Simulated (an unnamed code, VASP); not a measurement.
# Two plane-wave programs on TiAl

INCAR

```
SYSTEM = TiAl
  ALGO = Fast
  EDIFF = 1E-7
  ENCUT = 520
  GGA = PS
  ISIF = 2
  ISMEAR = 0
  LASPH = .True.
  LCHARG = .False.
  LREAL = .False.
  LWAVE = .False.
  NBANDS = 32
  NELM = 60
  PREC = Accurate
  SIGMA = 0.15
```

KPOINTS

```
k-points
0
Gamma
  14 14 5
  0 0 0
```

File POSCAR:

```
TiAl
1.0
    0.0000000000     -3.1560751060      0.0000000000
    0.0000000000      0.0000000000     -3.1560751060
    9.4682253181     -0.7890187765     -0.7890187765
Ti Al
3 3
Direct
   -0.1875000000     -0.1875000000      0.7500000000
   -0.0208333333     -0.0208333333      0.0833333333
   -0.1041666667     -0.1041666667      0.4166666667
    0.2708333333      0.2708333333      0.9166666667
    0.4375000000      0.4375000000      0.2500000000
    0.3541666667      0.3541666667      0.5833333333
```

Input for the unnamed code:

```yaml
crystal:
  lattice:
    - [0.0, -3.156075106, 0.0]
    - [0.0, 0.0, -3.156075106]
    - [9.4682253181, -0.7890187765, -0.7890187765]
  atoms:
    - { symbol: Ti, position: [-0.1875, -0.1875, 0.75] }
    - { symbol: Ti, position: [-0.0208333333, -0.0208333333, 0.0833333333] }
    - { symbol: Ti, position: [-0.1041666667, -0.1041666667, 0.4166666667] }
    - { symbol: Al, position: [0.2708333333, 0.2708333333, 0.9166666667] }
    - { symbol: Al, position: [0.4375, 0.4375, 0.25] }
    - { symbol: Al, position: [0.3541666667, 0.3541666667, 0.5833333333] }
basis:
  ecutwfc: 520.0
kpoints:
  mp_grid: { grid: [14, 14, 5] }
hamiltonian:
  xc: pbesol
  pseudopotentials: { kind: paw, paw: { folder: soft_1 } }
scf:
  occupations: { method: gaussian, width: 0.15 }
output:
  forces: true
  stress: true
  eigenvalues: true
```

Alike in both runs: task single point; functional PBEsol; k mesh 14 × 14 × 5; occupations gaussian, width 0.15 eV; no spin polarisation.

|  | VASP | unnamed code |
| --- | --- | --- |
| version | VASP 6.6.1 | unnamed code |
| potentials or method | VASP PAW PBE potentials, release 64 (Ti_sv, Al) | scalar-relativistic, plane waves, PAW |
| plane-wave cutoff (eV) | 520 | 520 |
| valence electrons in the cell | 45 | 45 |

```tsv
	VASP	unnamed code	unnamed code less VASP
gap on the k mesh at the Fermi level (eV)	none	none	-
pressure (GPa)	8.4	8.3	-0.10
traceless stress, the component that is largest in VASP (GPa)	13.21	13.20	-0.009
rms of the force components (eV/Å)	3.245	3.240	-0.0049
```

VASP's potentials were made for PBE, not for PBEsol, and the unnamed code warns of the same on its side. Atom by atom the forces differ by 0.006 eV/Å (rms over components). A gap of «none» marks a metal or a gap that the smearing closes.

Cost of the runs:

|  | unnamed code | VASP |
| --- | --- | --- |
| wall time | 50 s | not given |
| run on | 2 threads | 1 core |
| processor | Arm Neoverse V1 | Intel Xeon Platinum 8259CL (Skylake/Cascade Lake) |
| launch command | `dft run input.yaml --threads 2 --pin off --max-ram 4096MiB --backend cpu --events-out ev --progress --plain --runs-dir out` | `mpirun -np 1 vasp_std > vasp.out` |

Each time is that of a single run on a host shared with other jobs, which can slow it. A run may also have computed things that aren't shown. The unnamed code was a development build.
